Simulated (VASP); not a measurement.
# Ru (P2_1/m) in VASP: a series of runs

Runs on Ru. Level: LDA. Tasks: single point.

Program: VASP 6.6.1. These are calculated values, not measurements. Logs are shortened: lines on timing, memory, paths and dates and some standing lists are left out, and cuts for length are marked.

## 1. The cell of the first run

The typed cell holds 4 atoms: a = 3.962 Å, b = 5.603 Å, c = 2.726 Å, α = 59.06°, β = 90.00°, γ = 90.00°.

## 2. Single point, LDA

The input, INCAR:

```
SYSTEM = Ru
PREC     = Accurate       ! precision mode
ENCUT    = 560            ! plane-wave cutoff, eV
EDIFF    = 1E-6           ! SCF threshold, eV
ISMEAR   = 0              ! smearing method
SIGMA    = 0.1            ! smearing width, eV
LREAL    = .FALSE.        ! projectors in reciprocal space
LASPH    = .TRUE.         ! aspherical terms in the spheres
NELM     = 120            ! most SCF steps
ALGO     = Normal         ! electronic algorithm
ISIF     = 2              ! what is computed and relaxed
LWAVE    = .FALSE.        ! write WAVECAR
LCHARG   = .FALSE.        ! write CHGCAR
GGA      = CA             ! functional
NBANDS   = 40             ! bands
GGA_COMPAT= .FALSE.
```

The input, KPOINTS:

```
regular mesh
0
G
  9 6 15
  0 0 0
```

The input, POSCAR:

```
Ru
1.0
    3.9621891213      0.0000000000      0.0000000000
    0.0000000000      5.6033814753      0.0011437542
    0.0000000000      1.4013231305      2.3385930335
Ru
4
Direct
    0.2500000000      0.1657551117      0.3364385049
    0.2500000000      0.6657551117      0.3364385049
    0.7500000000      0.3342448883      0.6635614951
    0.7500000000      0.8342448883      0.6635614951
```

Potentials or basis: VASP PAW LDA potentials, release 64 (Ru_sv).

The run is started by

```console
> cat potpaw_LDA.64/Ru_sv/POTCAR > POTCAR
> mpirun -np 1 vasp_std > vasp.out
```

OUTCAR:

```text
SYSTEM = Ru
   PREC = Accurate
   ENCUT = 560
   EDIFF = 1E-6
   ISMEAR = 0
   LREAL = .FALSE.
   LASPH = .TRUE.
   NELM = 120
   ISIF = 2
   GGA = CA

 ion  position               nearest neighbor table
   1  0.250  0.166  0.336-   3 2.53   3 2.53   4 2.54   4 2.54   3 2.55   3 2.55   2 2.73   2 2.73

   2  0.250  0.666  0.336-   4 2.53   4 2.53   3 2.54   3 2.54   4 2.55   4 2.55   1 2.73   1 2.73

   3  0.750  0.334  0.664-   1 2.53   1 2.53   2 2.54   2 2.54   1 2.55   1 2.55   4 2.73   4 2.73

   4  0.750  0.834  0.664-   2 2.53   2 2.53   1 2.54   1 2.54   2 2.55   2 2.55   3 2.73   3 2.73

  LATTYP: Found a simple monoclinic cell.
 ALAT       =     2.7263022379
 B/A-ratio  =     1.4533198360
 C/A-ratio  =     1.7637172546
 COS(beta)  =    -0.0321986239

  Lattice vectors:

 A1 = (   0.0000000000,   1.4013231305,   2.3385930335)
 A2 = (  -3.9621891213,   0.0000000000,   0.0000000000)
 A3 = (   0.0000000000,  -4.2020583448,   2.3374492793)

Analysis of symmetry for initial positions (statically):
=====================================================================
 Subroutine PRICEL returns following result:

  LATTYP: Found a simple monoclinic cell.
 ALAT       =     2.7253205982
 B/A-ratio  =     1.4538433107
 C/A-ratio  =     1.0003601924
 COS(beta)  =    -0.4717752344

  Lattice vectors:

 A1 = (   0.0000000000,   1.4003676071,  -2.3380211564)
 A2 = (  -3.9621891213,   0.0000000000,   0.0000000000)
 A3 = (   0.0000000000,   1.4013231305,   2.3385930335)

   2 primitive cells build up your supercell.

 Routine SETGRP: Setting up the symmetry group for a
 simple monoclinic supercell.

 Subroutine GETGRP returns: Found  4 space group operations
 (whereof  2 operations were pure point group operations)
 out of a pool of  4 trial point group operations.

The static configuration has the point symmetry S_2 .
 The point group associated with its full space group is C_2h.

Analysis of symmetry for dynamics (positions and initial velocities):
=====================================================================
 Subroutine PRICEL returns following result:

  LATTYP: Found a simple monoclinic cell.
 ALAT       =     2.7253205982
 B/A-ratio  =     1.4538433107
 C/A-ratio  =     1.0003601924
 COS(beta)  =    -0.4717752344

  Lattice vectors:

 A1 = (   0.0000000000,   1.4003676071,  -2.3380211564)
 A2 = (  -3.9621891213,   0.0000000000,   0.0000000000)
 A3 = (   0.0000000000,   1.4013231305,   2.3385930335)

   2 primitive cells build up your supercell.

 Routine SETGRP: Setting up the symmetry group for a
 simple monoclinic supercell.

 Subroutine GETGRP returns: Found  4 space group operations
 (whereof  2 operations were pure point group operations)
 out of a pool of  4 trial point group operations.

The dynamic configuration has the point symmetry S_2 .
 The point group associated with its full space group is C_2h.

 Subroutine INISYM returns: Found  4 space group operations
 (whereof  2 operations are pure point group operations),
 and found     2 'primitive' translations

----------------------------------------------------------------------------------------

                                     Primitive cell

  volume of cell :      25.9571

  direct lattice vectors                    reciprocal lattice vectors
     0.000000000  1.400367607 -2.338021156     0.000000000  0.356970994 -0.213902848
    -3.962189121  0.000000000  0.000000000    -0.252385732  0.000000000  0.000000000
     0.000000000  1.401323131  2.338593033     0.000000000  0.356883700  0.213756994

  length of vectors
     2.725320598  3.962189121  2.726302238     0.416152278  0.252385732  0.416002437

  position of ions in fractional coordinates (direct lattice)
     0.331510223  0.750000000  0.667948728
     0.668489777  0.250000000  0.332051272

  ion indices of the primitive-cell ions
   primitive index   ion index
                 1           1
                 2           3

----------------------------------------------------------------------------------------

 KPOINTS: regular mesh

Automatic generation of k-mesh.
 Grid dimensions read from file:
 generate k-points for:    9    6   15

 Generating k-lattice:

  Cartesian coordinates                     Fractional coordinates (reciprocal lattice)
     0.028042859  0.000000000  0.000000000     0.111111111  0.000000000  0.000000000
     0.000000000  0.029747583 -0.017825237     0.000000000  0.166666667  0.000000000
     0.000000000 -0.000005820  0.028510656     0.000000000 -0.000000000  0.066666667

  Length of vectors
     0.028042859  0.034679357  0.028510657

  Shift w.r.t. Gamma in fractional coordinates (k-lattice)
     0.000000000  0.000000000  0.000000000

 Subroutine IBZKPT returns following result:
 ===========================================

 Found    230 irreducible k-points:

 Following reciprocal coordinates:
            Coordinates               Weight
  0.000000  0.000000  0.000000      1.000000
  0.111111  0.000000  0.000000      2.000000
  0.222222  0.000000  0.000000      2.000000
  0.333333  0.000000  0.000000      2.000000
  0.444444  0.000000  0.000000      2.000000
  0.000000  0.166667  0.000000      2.000000
[... 16 lines left out ...]
  0.222222  0.000000  0.066667      4.000000
  0.333333  0.000000  0.066667      4.000000
 [... further k-points ...]
   k-points           NKPTS =    230   k-points in BZ     NKDIM =    230   number of bands    NBANDS=     40
   number of dos      NEDOS =    301   number of ions     NIONS =      4
   total plane-waves  NPLWV =  36864
   dimension x,y,z NGX =    32 NGY =   48 NGZ =   24
   dimension x,y,z NGXF=    64 NGYF=   96 NGZF=   48
   ions per type =               4
   NGX,Y,Z   is equivalent  to a cutoff of  13.43, 14.24, 14.63 a.u.
   NGXF,Y,Z  is equivalent  to a cutoff of  26.85, 28.48, 29.27 a.u.
 SYSTEM =  Ru
   PREC   = accura    normal or accurate (medium, high low for compatibility)
   ISTART =      0    job   : 0-new  1-cont  2-samecut
   ICHARG =      2    charge: 1-file 2-atom 10-const
   ISPIN  =      1    spin polarized calculation?
   LNONCOLLINEAR =      F non collinear calculations
   LSORBIT =      F    spin-orbit coupling
   LASPH  =      T    aspherical Exc in radial PAW
   ENCUT  =  560.0 eV  41.16 Ry    6.42 a.u.   7.65 10.81  5.26*2*pi/ulx,y,z
   NELM   =    120;   NELMIN=  2; NELMDL= -5     # of ELM steps
   EDIFF  = 0.1E-05   stopping-criterion for ELM
   LREAL  =      F    real-space projection
   EDIFFG = 0.1E-04   stopping-criterion for IOM
   NSW    =      0    number of steps for IOM
   IBRION =     -1    ionic relax: 0-MD 1-quasi-New 2-CG
   NFREE  =      0    steps in history (QN), initial steepest desc. (CG)
   ISIF   =      2    stress and relaxation
   ISYM   =      2    0-nonsym 1-usesym 2-fastsym
   POTIM  = 0.5000    time-step for ionic-motion
   TEBEG  =    0.0;   TEEND  =   0.0 temperature during run
   PSTRESS=    0.0 pullay stress
   NELECT =      64.0000    total number of electrons
   NUPDOWN=      -1.0000    fix difference up-down
   EMIN   =  10.00;   EMAX   =-10.00  energy-range for DOS
   EFERMI =   0.00;   METHOD = LEGACY
   ISMEAR =     0;   SIGMA  =   0.10  broadening in eV -4-tet -1-fermi 0-gaus
   EFERMI_NEDOS =   21; number of points for ismear=-14 and -15
   IALGO  =     38    algorithm
   IMIX   =      4    mixing-type and parameters
     AMIX     =   0.40;   BMIX     =  1.00
     AMIX_MAG =   1.60;   BMIX_MAG =  1.00
  volume/ion in A,a.u.               =      12.98        87.58
  Fermi-wavevector in a.u.,A,eV,Ry     =   1.755386  3.317198 41.924698  3.081378
  Thomas-Fermi vector in A             =   2.825141
   LORBIT       =      0    0 simple, 1 ext, 2 COOP (PROOUT), +10 PAW based schemes
   GGA     = CA    functional components
   LHFCALC =     F    Hartree Fock is set to
   AEXX    =    0.0000 exact exchange contribution
   IVDW    =     0    specifies the selected vdW correction
   LEPSILON=     F    determine dielectric tensor
   LRPA    =     F    only Hartree local field effects (RPA)
 non-spin polarized calculation
 Gauss-broadening in eV      SIGMA  =   0.10
  energy-cutoff  :      560.00
  volume of cell :       51.91
 maximum number of plane-waves:      1578
 NGX is ok and might be reduce to    32

 number of electron      63.9999994 magnetization

 Free energy of the ion-electron system (eV)
  ---------------------------------------------------
  ext. energy  EPLUGINS =         0.00000000
  ---------------------------------------------------
  free energy    TOTEN  =       -42.31977025 eV

  energy without entropy =      -42.30695883  energy(sigma->0) =      -42.31336454

 E-fermi :  15.9268     XC(G=0): -14.7821

 val. band max:       15.9261351877   @ k =   0.1111   0.3333   0.4000
 cond. band min:      15.9286295807   @ k =   0.3333   0.3333   0.2667
 fundamental gap:      0.0024943930
 Fermi energy:        15.9268204675

 k-point     1 :       0.0000    0.0000    0.0000
  band No.  band energies     occupation
      1     -56.9427      2.00000
      2     -56.7425      2.00000
      3     -56.6235      2.00000
      4     -56.5933      2.00000
      5     -27.8802      2.00000
      6     -27.4114      2.00000
[... 32 lines left out ...]
     39      19.8777      0.00000
     40      21.8368      0.00000

 k-point     2 :       0.1111    0.0000    0.0000
  band No.  band energies     occupation
      1     -56.9324      2.00000
      2     -56.7389      2.00000
      3     -56.6270      2.00000
      4     -56.6041      2.00000
      5     -27.8351      2.00000
      6     -27.5199      2.00000
[... 32 lines left out ...]
     39      19.6774      0.00000
     40      21.7031      0.00000

 k-point     3 :       0.2222    0.0000    0.0000
  band No.  band energies     occupation
      1     -56.9027      2.00000
      2     -56.7285      2.00000
      3     -56.6373      2.00000
      4     -56.6350      2.00000
      5     -27.7044      2.00000
      6     -27.6296      2.00000
[... 32 lines left out ...]
     39      19.0788      0.00000
     40      21.2956      0.00000

 k-point     4 :       0.3333    0.0000    0.0000
  band No.  band energies     occupation
      1     -56.8569      2.00000
      2     -56.7126      2.00000
      3     -56.6822      2.00000
      4     -56.6531      2.00000
      5     -27.6861      2.00000
      6     -27.5016      2.00000
[... 32 lines left out ...]
     39      18.1361      0.00000
     40      20.6199      0.00000
[... 772 lines left out ...]
     39      19.3739      0.00000
     40      22.2387      0.00000

 k-point    23 :       0.2222    0.0000    0.0667
  band No.  band energies     occupation
      1     -56.8958      2.00000
      2     -56.7287      2.00000
      3     -56.6372      2.00000
      4     -56.6333      2.00000
      5     -27.6933      2.00000
      6     -27.6136      2.00000
[... 32 lines left out ...]
     39      19.0117      0.00000
     40      21.7636      0.00000

 k-point    24 :       0.3333    0.0000    0.0667
  band No.  band energies     occupation
      1     -56.8508      2.00000
      2     -56.7127      2.00000
      3     -56.6796      2.00000
      4     -56.6530      2.00000
      5     -27.6698      2.00000
      6     -27.5000      2.00000
[... 32 lines left out ...]
     39      18.6825      0.00000
     40      20.9991      0.00000

 [... further k-points ...]

------------------------ aborting loop because EDIFF is reached ----------------------------------------

  FORCE on cell =-STRESS in cart. coord.  units (eV):
  Direction    XX          YY          ZZ          XY          YZ          ZX
  --------------------------------------------------------------------------------------
  -------------------------------------------------------------------------------------
  Total       11.9794593     -3.7906993      0.1965648      0.0000000     -0.0020685      0.0000000
  in kB      369.7097294   -116.9884528      6.0663783      0.0000000     -0.0638375      0.0000000
  external PRESSURE =      86.2625516 kB  Pullay stress =       0.0000000 kB

 VOLUME and BASIS-vectors are now :
 -----------------------------------------------------------------------------
  energy-cutoff  :      560.00
  volume of cell :       51.91
      direct lattice vectors                 reciprocal lattice vectors
     3.962189121  0.000000000  0.000000000     0.252385732  0.000000000  0.000000000
     0.000000000  5.603381475  0.001143754     0.000000000  0.178485497 -0.106951424
     0.000000000  1.401323131  2.338593034     0.000000000 -0.000087293  0.427659842

 POSITION                                       TOTAL-FORCE (eV/Angst)
 -----------------------------------------------------------------------------------
      0.99055      1.40025      0.78698        -0.000000     -0.000605      0.001152
      0.99055      4.20194      0.78755        -0.000000     -0.000605      0.001152
      2.97164      2.80277      1.55218         0.000000      0.000605     -0.001152
      2.97164      5.60446      1.55275         0.000000      0.000605     -0.001152
 -----------------------------------------------------------------------------------
    total drift:                                0.000000      0.000000     -0.000000

  FREE ENERGIE OF THE ION-ELECTRON SYSTEM (eV)
  ---------------------------------------------------
  free  energy   TOTEN  =       -42.3197702501 eV

  energy  without entropy=      -42.3069588295  energy(sigma->0) =      -42.31336454
```

It took 4.9 min on 1 thread of Intel Xeon Platinum 8259CL at 2.50GHz (Skylake/Cascade Lake), shared host; peak memory 0.43 GiB.

Results:

| Item | Value |
| --- | --- |
| Free energy | -42.3198 eV |
| Pressure | 8.6 GPa |
| Band gap on the k mesh | zero (bands 32 and 33 overlap by 2.12 eV) |

Caveat: the stress differs along the axes, from -12 to 37 GPa.

## 3. Single point, LDA

The input, INCAR:

```
ALGO     = Normal         # electronic algorithm
EDIFF    = 1E-6           # SCF threshold, eV
ENCUT    = 560            # plane-wave cutoff, eV
GGA_COMPAT= F            
ISIF     = 2              # what is computed and relaxed
ISMEAR   = 0              # smearing method
LASPH    = T              # aspherical terms in the spheres
LCHARG   = F              # write CHGCAR
LREAL    = F              # projectors in reciprocal space
LWAVE    = F              # write WAVECAR
NBANDS   = 40             # bands
NELM     = 120            # most SCF steps
PREC     = Accurate       # precision mode
SIGMA    = 0.1            # smearing width, eV
```

The input, KPOINTS:

```
k-points
0
Gamma
  9 6 15
```

POSCAR is that of step 2.

Potentials or basis: VASP PAW LDA potentials, release 64 (Ru_sv).

The run is started by

```console
> cat potpaw_LDA.64/Ru_sv/POTCAR > POTCAR
> mpirun -np 1 vasp_std > vasp.out
```

OUTCAR:

```text
EDIFF = 1E-6
   ENCUT = 560
   ISIF = 2
   ISMEAR = 0
   LASPH = T
   LREAL = F
   NELM = 120
   PREC = Accurate

 ion  position               nearest neighbor table
   1  0.250  0.166  0.336-   3 2.53   3 2.53   4 2.54   4 2.54   3 2.55   3 2.55   2 2.73   2 2.73

   2  0.250  0.666  0.336-   4 2.53   4 2.53   3 2.54   3 2.54   4 2.55   4 2.55   1 2.73   1 2.73

   3  0.750  0.334  0.664-   1 2.53   1 2.53   2 2.54   2 2.54   1 2.55   1 2.55   4 2.73   4 2.73
[... 11 lines left out ...]
 A1 = (   0.0000000000,   1.4013231305,   2.3385930335)
 A2 = (  -3.9621891213,   0.0000000000,   0.0000000000)
 A3 = (   0.0000000000,  -4.2020583448,   2.3374492793)

Analysis of symmetry for initial positions (statically):
=====================================================================
 Subroutine PRICEL returns following result:

  LATTYP: Found a simple monoclinic cell.
 ALAT       =     2.7253205982
 B/A-ratio  =     1.4538433107
 C/A-ratio  =     1.0003601924
 COS(beta)  =    -0.4717752344

  Lattice vectors:

 A1 = (   0.0000000000,   1.4003676071,  -2.3380211564)
 A2 = (  -3.9621891213,   0.0000000000,   0.0000000000)
[... 190 lines left out ...]

 val. band max:       15.9261351877   @ k =   0.1111   0.3333   0.4000
 cond. band min:      15.9286295807   @ k =   0.3333   0.3333   0.2667
 fundamental gap:      0.0024943930
 Fermi energy:        15.9268204675

 k-point     1 :       0.0000    0.0000    0.0000
  band No.  band energies     occupation
      1     -56.9427      2.00000
      2     -56.7425      2.00000
      3     -56.6235      2.00000
      4     -56.5933      2.00000
      5     -27.8802      2.00000
      6     -27.4114      2.00000
[... 1021 lines left out ...]
     39      18.6825      0.00000
     40      20.9991      0.00000

 [... further k-points ...]

------------------------ aborting loop because EDIFF is reached ----------------------------------------

  FORCE on cell =-STRESS in cart. coord.  units (eV):
  Direction    XX          YY          ZZ          XY          YZ          ZX
  --------------------------------------------------------------------------------------
  -------------------------------------------------------------------------------------
  Total       11.9794593     -3.7906993      0.1965648      0.0000000     -0.0020685      0.0000000
  in kB      369.7097294   -116.9884528      6.0663783      0.0000000     -0.0638375      0.0000000
  external PRESSURE =      86.2625516 kB  Pullay stress =       0.0000000 kB

 VOLUME and BASIS-vectors are now :
 -----------------------------------------------------------------------------
  energy-cutoff  :      560.00
  volume of cell :       51.91
      direct lattice vectors                 reciprocal lattice vectors
     3.962189121  0.000000000  0.000000000     0.252385732  0.000000000  0.000000000
     0.000000000  5.603381475  0.001143754     0.000000000  0.178485497 -0.106951424
     0.000000000  1.401323131  2.338593034     0.000000000 -0.000087293  0.427659842

 POSITION                                       TOTAL-FORCE (eV/Angst)
 -----------------------------------------------------------------------------------
      0.99055      1.40025      0.78698        -0.000000     -0.000605      0.001152
      0.99055      4.20194      0.78755        -0.000000     -0.000605      0.001152
      2.97164      2.80277      1.55218         0.000000      0.000605     -0.001152
      2.97164      5.60446      1.55275         0.000000      0.000605     -0.001152
 -----------------------------------------------------------------------------------
    total drift:                                0.000000      0.000000     -0.000000

  FREE ENERGIE OF THE ION-ELECTRON SYSTEM (eV)
  ---------------------------------------------------
  free  energy   TOTEN  =       -42.3197702501 eV

  energy  without entropy=      -42.3069588295  energy(sigma->0) =      -42.31336454
```

stdout:

```text
POSCAR found type information on POSCAR Ru
 POSCAR found :  1 types and       4 ions
 scaLAPACK will be used
 LDA part: xc-table for (Slater(with rela. corr.)+CA(PZ))
 , standard interpolation
 POSCAR, INCAR and KPOINTS ok, starting setup
 FFT: planning ... GRIDC
 FFT: planning ... GRID_SOFT
 FFT: planning ... GRID
 WAVECAR not read
 entering main loop
```

It took 5.5 min on 1 thread of Intel Xeon Platinum 8375C at 2.90GHz (Ice Lake), shared host; peak memory 0.43 GiB.

Results:

| Property | Result |
| --- | --- |
| Free energy | -42.3198 eV |
| Pressure | 8.6 GPa |
| Band gap on the k mesh | zero (bands 32 and 33 overlap by 2.12 eV) |

Stress tensor (GPa, compression positive):
```
 36.97   0.00   0.00
  0.00 -11.70  -0.01
  0.00  -0.01   0.61
```

Caveat: the stress differs along the axes, from -12 to 37 GPa.
